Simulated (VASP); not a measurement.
# MgCd3Se3 (P4/mmm) in VASP: relaxation of cell and atoms with PBE

Aim: the relaxation of cell and atoms of MgCd3Se3 with PBE.

All numbers are computed with VASP 6.6.1; they aren't measurements. Logs are shortened: lines on timing, memory, paths and dates and some standing lists are left out, and cuts for length are marked.

**1. The cell of the first run**

The structure is tetragonal, space group P4/mmm (No. 123). The conventional cell has a = 4.123 Å, b = 4.123 Å, c = 9.542 Å, α = 90.00°, β = 90.00°, γ = 90.00°. Mg (site symmetry 4/mmm) has 2 Se at 1.57 Å within 2.1 Å. Cd (site symmetry 4mm) has 5 Se at 2.65 to 2.97 Å and 4 Mg at 3.61 Å within 3.7 Å. Within 4.2 Å of Cd (site symmetry 4/mmm) lie 6 Se at 2.92 to 3.20 Å and 12 Cd at 3.94 to 4.12 Å. Se (site symmetry 4mm) has 1 Mg at 1.57 Å within 2.1 Å. Within 3.5 Å of Se (site symmetry 4/mmm) lie 6 Cd at 2.65 to 2.92 Å.

The cell was generated, and may not be a known phase.

**2. Relaxation of cell and atoms, PBE**

INCAR

```
  PREC = Accurate
  ENCUT = 600
  EDIFF = 1E-7
  ISMEAR = 0
  SIGMA = 0.2
  LREAL = False
  LASPH = True
  NELM = 120
  ALGO = Normal
  ISIF = 3
  LWAVE = False
  LCHARG = False
  GGA = PE
  IBRION = 2
  NSW = 36
  EDIFFG = -0.08
  GGA_COMPAT = False
  NELMIN = 4
```

KPOINTS

```
regular mesh
0
Gamma
  4 4 2
```

POSCAR

```
MgCd3Se3
1.0
    4.1234812200      0.0000000000      0.0000000000
    0.0000000000      4.1234812200      0.0000000000
    0.0000000000      0.0000000000      9.5420705300
Mg Cd Se
1 3 3
Direct
    0.0000000000      0.0000000000      0.5000000000
    0.5000000000      0.5000000000      0.2777999900
    0.5000000000      0.5000000000      0.7222000100
    0.0000000000      0.0000000000      0.0000000000
    0.0000000000      0.0000000000      0.3353999900
    0.0000000000      0.0000000000      0.6646000100
    0.5000000000      0.5000000000      0.0000000000
```

Potentials or basis: VASP PAW PBE potentials, release 64 (Mg, Cd, Se).

Launch:

```console
> cat potpaw_PBE.64/Mg/POTCAR potpaw_PBE.64/Cd/POTCAR potpaw_PBE.64/Se/POTCAR > POTCAR
> mpirun -np 1 vasp_std > vasp.out
```

OUTCAR:

```text
PREC = Accurate
   ENCUT = 600
   EDIFF = 1E-7
   ISMEAR = 0
   LREAL = False
   LASPH = True
   NELM = 120
   ISIF = 3
   GGA = PE
   IBRION = 2
   NSW = 36
   EDIFFG = -0.08
   NELMIN = 4

 ion  position               nearest neighbor table
   1  0.000  0.000  0.500-   5 1.57   6 1.57   2 3.61   3 3.61   2 3.61   3 3.61   2 3.61   3 3.61
                             2 3.61   3 3.61
   2  0.500  0.500  0.278-   7 2.65   5 2.97   5 2.97   5 2.97   5 2.97   1 3.61   1 3.61   1 3.61
                             1 3.61
   3  0.500  0.500  0.722-   7 2.65   6 2.97   6 2.97   6 2.97   6 2.97   1 3.61   1 3.61   1 3.61
                             1 3.61
   4  0.000  0.000  0.000-   7 2.92   7 2.92   7 2.92   7 2.92   5 3.20   6 3.20
   5  0.000  0.000  0.335-   1 1.57   2 2.97   2 2.97   2 2.97   2 2.97   4 3.20
   6  0.000  0.000  0.665-   1 1.57   3 2.97   3 2.97   3 2.97   3 2.97   4 3.20
   7  0.500  0.500  0.000-   2 2.65   3 2.65   4 2.92   4 2.92   4 2.92   4 2.92

 -----------------------------------------------------------------------------
|                                                                             |
|           W    W    AA    RRRRR   N    N  II  N    N   GGGG   !!!           |
|           W    W   A  A   R    R  NN   N  II  NN   N  G    G  !!!           |
|           W    W  A    A  R    R  N N  N  II  N N  N  G       !!!           |
|           W WW W  AAAAAA  RRRRR   N  N N  II  N  N N  G  GGG   !            |
|           WW  WW  A    A  R   R   N   NN  II  N   NN  G    G                |
|           W    W  A    A  R    R  N    N  II  N    N   GGGG   !!!           |
|                                                                             |
|     The distance between some ions is very small. Please check the          |
|     nearest-neighbor list in the OUTCAR file.                               |
|     I HOPE YOU KNOW WHAT YOU ARE DOING!                                     |
|                                                                             |
 -----------------------------------------------------------------------------

  LATTYP: Found a simple tetragonal cell.
 ALAT       =     4.1234812200
 C/A-ratio  =     2.3140812389

  Lattice vectors:

 A1 = (   4.1234812200,   0.0000000000,   0.0000000000)
 A2 = (   0.0000000000,   4.1234812200,   0.0000000000)
 A3 = (   0.0000000000,   0.0000000000,   9.5420705300)

Analysis of symmetry for initial positions (statically):
=====================================================================
 Subroutine PRICEL returns:
 Original cell was already a primitive cell.

 Routine SETGRP: Setting up the symmetry group for a
 simple tetragonal supercell.

 Subroutine GETGRP returns: Found 16 space group operations
 (whereof 16 operations were pure point group operations)
 out of a pool of 16 trial point group operations.

The static configuration has the point symmetry D_4h.

Analysis of symmetry for dynamics (positions and initial velocities):
=====================================================================
 Subroutine PRICEL returns:
 Original cell was already a primitive cell.

 Routine SETGRP: Setting up the symmetry group for a
[... 133 lines left out ...]
   LRPA    =     F    only Hartree local field effects (RPA)
 conjugate gradient relaxation of ions
 non-spin polarized calculation
 Gauss-broadening in eV      SIGMA  =   0.20
  energy-cutoff  :      600.00
  volume of cell :      162.24
 maximum number of plane-waves:      5428
 NGX is ok and might be reduce to    36
   NGX = 17   NGY = 17   NGZ = 39

--------------------------------------- Ionic step        1  -------------------------------------------

 number of electron      55.9999995 magnetization

 Free energy of the ion-electron system (eV)
  ---------------------------------------------------
  ext. energy  EPLUGINS =         0.00000000
  ---------------------------------------------------
  free energy    TOTEN  =         3.87790981 eV

  energy without entropy =        3.93563676  energy(sigma->0) =        3.90677328

------------------------ aborting loop because EDIFF is reached ----------------------------------------

  FORCE on cell =-STRESS in cart. coord.  units (eV):
  Direction    XX          YY          ZZ          XY          YZ          ZX
  --------------------------------------------------------------------------------------
  -------------------------------------------------------------------------------------
  Total        2.1969315      2.1969315    125.1393052      0.0000000      0.0000000      0.0000000
  in kB       21.6948387     21.6948387   1235.7586455      0.0000000      0.0000000      0.0000000
  external PRESSURE =     426.3827743 kB  Pullay stress =       0.0000000 kB
[... 104 lines left out ...]
  FREE ENERGIE OF THE ION-ELECTRON SYSTEM (eV)
  ---------------------------------------------------
  free  energy   TOTEN  =        -9.0246122846 eV

  energy  without entropy=       -8.7575415976  energy(sigma->0) =       -8.89107694

 E-fermi :  -0.6733     XC(G=0):  -7.4017

 val. band max:       -0.6785870831   @ k =   0.5000   0.2500   0.5000
 cond. band min:      -0.6496763824   @ k =   0.5000   0.2500   0.5000
 fundamental gap:      0.0289107007
 Fermi energy:        -0.6733315663

 k-point     1 :       0.0000    0.0000    0.0000
  band No.  band energies     occupation
      1     -13.1010      2.00000
      2     -12.4304      2.00000
      3     -12.3960      2.00000
      4      -8.5407      2.00000
      5      -8.5386      2.00000
      6      -8.5386      2.00000
[... 421 lines left out ...]
     32       1.1291      0.00000
     33       2.3553      0.00000

[... ionic steps 4 to 13 ...]

--------------------------------------- Ionic step       14  -------------------------------------------

 number of electron      55.9999986 magnetization

------------------------ aborting loop because EDIFF is reached ----------------------------------------
[... 77 lines left out ...]
--------------------------------------- Ionic step       16  -------------------------------------------

 number of electron      55.9999993 magnetization

 Free energy of the ion-electron system (eV)
  ---------------------------------------------------
  ext. energy  EPLUGINS =         0.00000000
  ---------------------------------------------------
  free energy    TOTEN  =       -16.55243450 eV

  energy without entropy =      -16.50322107  energy(sigma->0) =      -16.52782779

 E-fermi :   2.7054     XC(G=0):  -9.4198

 val. band max:        2.6833673513   @ k =   0.0000   0.0000   0.5000
 cond. band min:       2.8858794404   @ k =   0.0000   0.0000   0.0000
 fundamental gap:      0.2025120891
 Fermi energy:         2.7054357677

 k-point     1 :       0.0000    0.0000    0.0000
  band No.  band energies     occupation
      1     -11.0749      2.00000
      2     -10.9014      2.00000
      3     -10.2077      2.00000
      4      -6.0883      2.00000
      5      -6.0804      2.00000
      6      -6.0578      2.00000
[... 455 lines left out ...]
  FREE ENERGIE OF THE ION-ELECTRON SYSTEM (eV)
  ---------------------------------------------------
  free  energy   TOTEN  =       -16.5524344999 eV

  energy  without entropy=      -16.5032210736  energy(sigma->0) =      -16.52782779

 reached required accuracy - stopping structural energy minimisation
```

OSZICAR:

```text
N       E                     dE             d eps       ncg     rms          rms(c)
DAV:   1     0.448215057839E+03    0.44822E+03   -0.29271E+04   792   0.174E+03
DAV:   2     0.309464603015E+02   -0.41727E+03   -0.40948E+03   861   0.386E+02
DAV:   3     0.119853746111E+01   -0.29748E+02   -0.29373E+02   907   0.970E+01
[... 222 lines left out ...]
DAV:   3    -0.165527322919E+02    0.77628E-03   -0.11195E-03   863   0.233E-01    0.159E-01
DAV:   4    -0.165524462481E+02    0.28604E-03   -0.43657E-04   843   0.119E-01    0.374E-02
DAV:   5    -0.165524348747E+02    0.11373E-04   -0.66136E-05   843   0.548E-02    0.162E-02
DAV:   6    -0.165524344464E+02    0.42832E-06   -0.40779E-06   825   0.123E-02    0.787E-03
DAV:   7    -0.165524344999E+02   -0.53500E-07   -0.39011E-07   723   0.362E-03
  16 F= -.16552434E+02 E0= -.16527828E+02  d E =-.340501E-02
```

Wall time 39 min (1 thread of Intel Xeon 8259CL, shared host); peak memory 0.39 GiB.

What came out:

```
Free energy                           : -16.5524 eV
Relaxed volume                        : 25.39 Å³/atom
Relaxed cell                          : a = 4.065 Å, b = 4.065 Å, c = 10.758 Å, α = 90.00°, β = 90.00°, γ = 90.00°
Space group after relaxing (to 0.1 Å) : P4/mmm (No. 123)
Energy gained by relaxing             : 2918.6 meV/atom
Ionic steps                           : 16
Pressure after relaxing               : 0.1 GPa
Largest force after relaxing          : 0.066 eV/Å
Band gap on the k mesh                : zero (bands 28 and 29 overlap by 1.17 eV)
```

Forces on the atoms (eV/Å):
```
Mg   0.000  0.000  0.000
Cd   0.000  0.000  0.066
Cd   0.000  0.000 -0.066
Cd   0.000  0.000  0.000
Se   0.000  0.000  0.063
Se   0.000  0.000 -0.063
Se   0.000  0.000  0.000
```

Step by step:
| step | energy change (eV) | largest force (eV/Å) | pressure (GPa) | volume (Å³) |
| --- | --- | --- | --- | --- |
| 1 | 0.0000 | 39.7150 | 42.64 | 162.24 |
| 2 | -11.6849 | 1.5317 | -5.48 | 311.39 |
| 3 | -12.9025 | 1.2406 | -4.53 | 297.97 |
| 4 | -13.5649 | 1.2286 | -4.17 | 289.04 |
| 5 | -16.3748 | 1.7488 | -4.28 | 244.19 |
| 6 | -18.9453 | 1.6800 | -3.92 | 202.89 |
| 7 | -20.1018 | 1.3744 | -1.28 | 182.48 |
| 8 | -20.2247 | 0.4212 | 2.26 | 172.34 |
| 9 | -20.2516 | 0.9307 | 0.55 | 176.39 |
| 10 | -20.2570 | 0.8311 | 0.89 | 175.48 |
| 11 | -20.2575 | 0.8002 | 1.00 | 175.22 |
| 12 | -20.3522 | 0.5510 | -0.20 | 178.45 |
| 13 | -20.3850 | 0.3894 | -1.34 | 182.65 |
| 14 | -20.4245 | 0.1769 | -0.20 | 178.52 |
| 15 | -20.4269 | 0.1102 | 0.20 | 177.27 |
| 16 | -20.4303 | 0.0663 | 0.12 | 177.73 |

Final structure:
```
CELL_PARAMETERS angstrom
4.06467 0.00000 0.00000
0.00000 4.06467 0.00000
0.00000 0.00000 10.75766
ATOMIC_POSITIONS crystal
Mg 0.00000 0.00000 0.50000
Cd 0.50000 0.50000 0.28319
Cd 0.50000 0.50000 0.71681
Cd 0.00000 0.00000 0.00000
Se 0.00000 0.00000 0.26626
Se 0.00000 0.00000 0.73374
Se 0.50000 0.50000 0.00000
```

Caveat: the k points lie up to 0.39 Å⁻¹ apart in the final cell, too coarse for converged energies and pressures of a metal; the relaxation stopped at a loose force limit of 0.08 eV/Å, so its end isn't a converged minimum.

The gap in the log of VASP goes by the Fermi energy; the results here count the filled bands.